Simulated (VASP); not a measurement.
Set up this calculation in VASP 6.6.1, as the native input.

- Task: relaxation of cell and atoms
- Functional: PBE
- Potentials or basis: VASP PAW PBE potentials, release 64 (Sc_sv)
- Cutoff: 600 eV
- k mesh: 6 × 6 × 4
- Occupations: gaussian, width 0.1 eV
- Spin: no spin polarisation
- Dipole correction: no
- Further INCAR settings: ALGO = Normal; EDIFF = 1e-06; IBRION = 2; EDIFFG = -0.04; NSW = 90; ISIF = 3

The structure of Sc lies in POSCAR:

```
Sc
1.0
    3.3131262509      0.0000000000      0.0000000000
   -1.6565631255      2.8692514992      0.0000000000
    0.0000000000      0.0000000000      5.1833340460
Sc
2
Direct
    0.3333333333      0.6666666667      0.2500000000
    0.6666666667      0.3333333333      0.7500000000
```

One way to write it, as run:

INCAR

```
SYSTEM = Sc
PREC = Accurate
ENCUT = 600
EDIFF = 1E-6
ISMEAR = 0
SIGMA = 0.1
LREAL = .FALSE.
LASPH = .TRUE.
NELM = 80
ALGO = Normal
ISIF = 3
LWAVE = .FALSE.
LCHARG = .FALSE.
GGA = PE
IBRION = 2
NSW = 90
EDIFFG = -0.04
```

KPOINTS

```
Automatic mesh
0
G
  6 6 4
  0 0 0
```

Potentials or basis: VASP PAW PBE potentials, release 64 (Sc_sv).

The run is started by

```console
$ cat potpaw_PBE.64/Sc_sv/POTCAR > POTCAR
$ mpirun -np 1 vasp_std > vasp.out
```

It gave:

| Item | Value |
| --- | --- |
| Relaxed volume | 24.58 Å³/atom |
| Relaxed cell | a = 3.326 Å, b = 3.326 Å, c = 5.131 Å, α = 90.00°, β = 90.00°, γ = 120.00° |
| Space group after relaxing (to 0.1 Å) | P6_3/mmc (No. 194) |
| Energy gained by relaxing | 1.0 meV/atom |
| Ionic steps | 3 |
| Pressure after relaxing | 0.0 GPa |
| Band gap on the k mesh | zero (bands 11 and 12 overlap by 1.51 eV) |

Caveat: the k points lie up to 0.36 Å⁻¹ apart in the final cell, too coarse for converged energies and pressures of a metal.

Run time: 32 s on 1 thread of AMD EPYC 7R13 Processor (Zen 3), on a shared host, peak memory 0.15 GiB.
